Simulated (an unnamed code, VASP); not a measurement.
# One calculation of Ag4O, two programs

File INCAR:

```
  PREC = Accurate
  ENCUT = 520
  EDIFF = 1E-6
  ISMEAR = 0
  SIGMA = 0.1
  LREAL = False
  LASPH = True
  NELM = 80
  ALGO = Fast
  ISIF = 2
  LWAVE = False
  LCHARG = False
  LDIPOL = True
  IDIPOL = 3
  DIPOL = 0.5 0.5 0.504
  GGA = PS
  NBANDS = 33
```

File KPOINTS:

```
Automatic mesh
0
Gamma
  10 10 1
```

File POSCAR:

```
Ag4O
1.0
    2.8669036825      0.0000000000      0.0000000000
    0.0000000000      2.8669036825      0.0000000000
    0.0000000000      0.0000000000     25.0816211046
Ag O
4 1
Direct
    0.5000000000      0.5000000000      0.3388935654
    0.0000000000      0.0000000000      0.4197179677
    0.5000000000      0.5000000000      0.5008162760
    0.0000000000      0.0000000000      0.5799214924
    0.3333333333      0.3333333333      0.6805005990
```

Input for the unnamed code:

```yaml
crystal:
  lattice:
    - [2.8669036825, 0.0, 0.0]
    - [0.0, 2.8669036825, 0.0]
    - [0.0, 0.0, 25.0816211046]
  atoms:
    - { symbol: Ag, position: [0.5, 0.5, 0.3388935654] }
    - { symbol: Ag, position: [0.0, 0.0, 0.4197179677] }
    - { symbol: Ag, position: [0.5, 0.5, 0.500816276] }
    - { symbol: Ag, position: [0.0, 0.0, 0.5799214924] }
    - { symbol: O, position: [0.3333333333, 0.3333333333, 0.680500599] }
basis:
  ecutwfc: 420
kpoints:
  mp_grid: { grid: [10, 10, 1] }
hamiltonian:
  xc: pbesol
scf:
  occupations: { method: gaussian, width: 0.1 }
output:
  forces: true
  stress: true
  eigenvalues: true
  write_density: true
  write_potential: true
  elf: true
  volumetric_format: npy
efield:
  axis: 3
  dipole_correction: true
  ramp_width: 0.04
```

Alike in both runs: task single point; functional PBEsol; k mesh 10 × 10 × 1; occupations gaussian, width 0.1 eV; no spin polarisation.

```csv
,VASP,unnamed code
version,VASP 6.6.1,unnamed code
potentials or method,"VASP PAW PBE potentials, release 64 (Ag, O)","scalar-relativistic, plane waves, PAW"
plane-wave cutoff (eV),520,420
valence electrons in the cell,50,82
```

```tsv
	VASP	unnamed code	unnamed code less VASP
gap on the k mesh at the Fermi level (eV)	none	none	-
rms of the force components (eV/Å)	0.509	0.513	+0.0036
```

VASP's potentials were made for PBE, not for PBEsol. Atom by atom the forces differ by 0.004 eV/Å (rms over components). A gap of «none» marks a metal or a gap that the smearing closes. VASP's potentials hold 50 valence electrons a cell and the unnamed code's 82, so a difference there can come from the potentials and not from the codes. The unnamed code's warnings: xc potential rough in thin density.

Time and hardware:

|  | unnamed code | VASP |
| --- | --- | --- |
| wall time | 8.8 s | not given |
| run on | 2 threads | 1 core |
| processor | Intel Xeon 6975P-C (Granite Rapids) | virtual AMD Turin |
| launch command | `dft run input.yaml --threads 2 --pin off --max-ram 5120MiB --backend cpu --events-out ev --progress --plain --runs-dir out` | `mpirun -np 1 vasp_std > vasp.out` |

Each time is that of a single run on a shared host, so it is rough. A time includes anything else that the run computed. The unnamed code was a development build.
